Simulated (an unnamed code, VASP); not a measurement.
TaGe3W2 in VASP and in the unnamed code

```xyz
6
Lattice="3.6965 0.0000 0.0000 0.0000 3.6965 0.0000 0.0000 0.0000 7.6150" Properties=species:S:1:pos:R:3 pbc="T T T"
Ta    1.8483    1.8483    0.0000
Ge    0.0000    0.0000    0.0000
Ge    1.8483    0.0000    4.7263
Ge    0.0000    1.8483    2.8886
W     1.8483    0.0000    2.0158
W     0.0000    1.8483    5.5992
```

Change from the starting cell: species swapped into the Mn3CoAs2 type (P-4m2, No. 115).

Alike in both runs: functional PBE; k mesh 10 × 10 × 6; occupations gaussian, width 0.1 eV; no spin polarisation.

The unnamed code relaxed the structure, and its values are those at the end. VASP's run is a single point on that final structure, the one shown.

```csv
,VASP,unnamed code
version,VASP 6.6.1,unnamed code
potentials or method,"VASP PAW PBE potentials, release 64 (Ta_pv, Ge_d, W_sv)","scalar-relativistic, plane waves, PAW"
plane-wave cutoff (eV),520,420
valence electrons in the cell,81,83
```

The unnamed code gave:

| Quantity | Value |
| --- | --- |
| gap on the k mesh at the Fermi level (eV) | none |
| pressure (GPa) | 0.0 |

Task: Estimate VASP's values.

Result: gap on the k mesh at the Fermi level (eV): none; pressure (GPa): 0.2.

A gap of «none» marks a metal or a gap that the smearing closes. With one functional, cell and mesh, what is left measures potentials, basis and numerics. VASP's potentials hold 81 valence electrons a cell and the unnamed code's 83, so a difference there can come from the potentials and not from the codes.

Spin-orbit coupling is off throughout.

Run times:

- unnamed code: 240 s of wall time on 1 thread of an Arm Neoverse V2, started by `dft run input.yaml --threads 1 --pin off --max-ram 2560MiB --backend cpu --events-out ev --progress --plain --runs-dir out`.

Each time is that of a single run on a shared host, so it is rough. The unnamed code's time covers its whole relaxation, of 5 steps. The unnamed code was a development build. These times show the scale of the cost.
